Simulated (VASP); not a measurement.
ZnSiP2:

```
Zn Si P
1.0
    -2.70891    2.70891    5.26882
     2.70891   -2.70891    5.26882
     2.70891    2.70891   -5.26882
Zn Si P
2 2 4
Cartesian
  0.0000 0.0000 0.0000
  0.0000 2.7089 2.6344
  0.0000 0.0000 5.2688
  2.7089 0.0000 2.6344
  1.4479 1.3545 1.3172
  1.2610 1.3545 6.5860
  1.3545 3.9699 -1.3172
  1.3545 -1.2610 3.9516
```

Base run:

| Property | Result |
| --- | --- |
| Program | VASP 6.6.1 |
| Functional | r2SCAN |
| Potentials or basis | VASP PAW PBE potentials, release 64 (Zn, Si, P) |
| Cutoff | 550 eV |
| k mesh | 8 × 8 × 8 |
| Occupations | gaussian, width 0.02 eV |
| Spin | no spin polarisation |

Its results: band gap on the k mesh 1.61 eV; pressure -2.2 GPa; largest force 0.060 eV/Å.

**Question.** The run is repeated on the same cell with these changes: functional from r2SCAN to LDA; potentials or basis from VASP PAW PBE potentials, release 64 (Zn, Si, P) to VASP PAW LDA potentials, release 64 (Zn, Si, P); cutoff from 550 eV to 500 eV. What comes out?

**Answer.** Band gap on the k mesh 1.23 eV; pressure -4.7 GPa; largest force 0.133 eV/Å.

Caveats: the PAW data sets were made with another functional, which shifts forces and pressure a little (at least some runs); the cell stands under tension (at least some runs).

A k mesh can miss the band edges.

Wall-clock times with 8 atoms in the input: LDA single point, 8.4 min; r2SCAN single point, 39 min. They ran on one MPI rank of AMD EPYC 9755. Launch command: `mpirun -np 1 vasp_std > vasp.out`. Each time covers all that its run computed. The hosts were shared with other jobs.
